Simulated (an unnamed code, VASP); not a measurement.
# NaTaO: VASP beside the unnamed code

```
Na Ta O
1.0
     4.88350    0.00000    0.00000
    -2.44175    4.22924    0.00000
     0.00000    0.00000    4.87970
Na Ta O
2 2 2
Direct
  0.33333 0.66667 0.50000
  0.66667 0.33333 0.50000
  0.00000 0.00000 0.00000
  0.00000 0.00000 0.50000
  0.33333 0.66667 0.00000
  0.66667 0.33333 0.00000
```

Alike in both runs: functional PBE; k mesh 4 × 4 × 3; occupations gaussian, width 0.2 eV; no spin polarisation.

The unnamed code relaxed the structure, and its values are those at the end. VASP's run is a single point on that final structure, the one shown.

|  | VASP | unnamed code |
| --- | --- | --- |
| version | VASP 6.6.1 | unnamed code |
| potentials or method | VASP PAW PBE potentials, release 64 (Na_pv, Ta_pv, O) | scalar-relativistic, plane waves, PAW |
| plane-wave cutoff (eV) | 600 | 420 |
| valence electrons in the cell | 48 | 56 |

|  | VASP | unnamed code | unnamed code less VASP |
| --- | --- | --- | --- |
| gap on the k mesh at the Fermi level (eV) | none | none | - |
| pressure (GPa) | -0.6 | -0.6 | -0.07 |

A gap of «none» marks a metal or a gap that the smearing closes. With one functional, cell and mesh, what is left measures potentials, basis and numerics. VASP's potentials hold 48 valence electrons a cell and the unnamed code's 56, so a difference there can come from the potentials and not from the codes.

The k mesh is coarse, so the values compare programs but aren't converged. Neither program's run includes spin-orbit coupling.

Cost of the runs:

- unnamed code: 9.1 s of wall time on 1 thread of an Arm Neoverse V1, started by `dft run input.yaml --threads 1 --pin off --max-ram 2560MiB --backend cpu --events-out ev --progress --plain --runs-dir out`.

Each run was timed once on a shared host, so it is rough. The unnamed code's time covers its whole relaxation, of 4 steps. The unnamed code was a development build.
